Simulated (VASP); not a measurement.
Input of a VASP 6.6.1 run:

Contents of INCAR:

```
SYSTEM = Al
PREC = Accurate ; ENCUT = 400
EDIFF = 1E-6 ; ISMEAR = 1
SIGMA = 0.1 ; LREAL = .FALSE.
LASPH = .TRUE. ; NELM = 120
ALGO = Normal ; ISIF = 2
LWAVE = .FALSE. ; LCHARG = .FALSE.
GGA = PE ; IVDW = 12
NBANDS = 14 ; GGA_COMPAT = .FALSE.
NELMDL = -8
```

The input KPOINTS:

```
regular mesh
0
G
  11 11 1
  0 0 0
```

Contents of POSCAR:

```
Al
1.0
    2.8637824638      0.0000000000      0.0000000000
    1.4318912319      2.4801083646      0.0000000000
    0.0000000000      0.0000000000     23.5148057707
Al
4
Direct
    0.0000000000      0.0000000000      0.1063160000
    0.3333333300      0.3333333300      0.2057541400
    0.6661921839      0.6667211623      0.3023399668
   -0.0003255957     -0.0000773005      0.3996360569
```

Potentials or basis: VASP PAW PBE potentials, release 64 (Al).

Run with:

```console
$ cat potpaw_PBE.64/Al/POTCAR > POTCAR
$ mpirun -np 1 vasp_std > vasp.out
```

(1) Estimate the band gap on the k mesh.

(2) What does it give for the dispersion energy per atom?

Results:

(1) zero (bands 6 and 7 overlap by 2.18 eV).

(2) -0.256 eV.

Caveat: there is no dipole correction, which matters where the two faces differ.

The PBE+D3(BJ) single point behind this (4 atoms in its input) took 4.1 min of wall time on one MPI rank of Intel Xeon 8481C. The host was shared with other jobs.
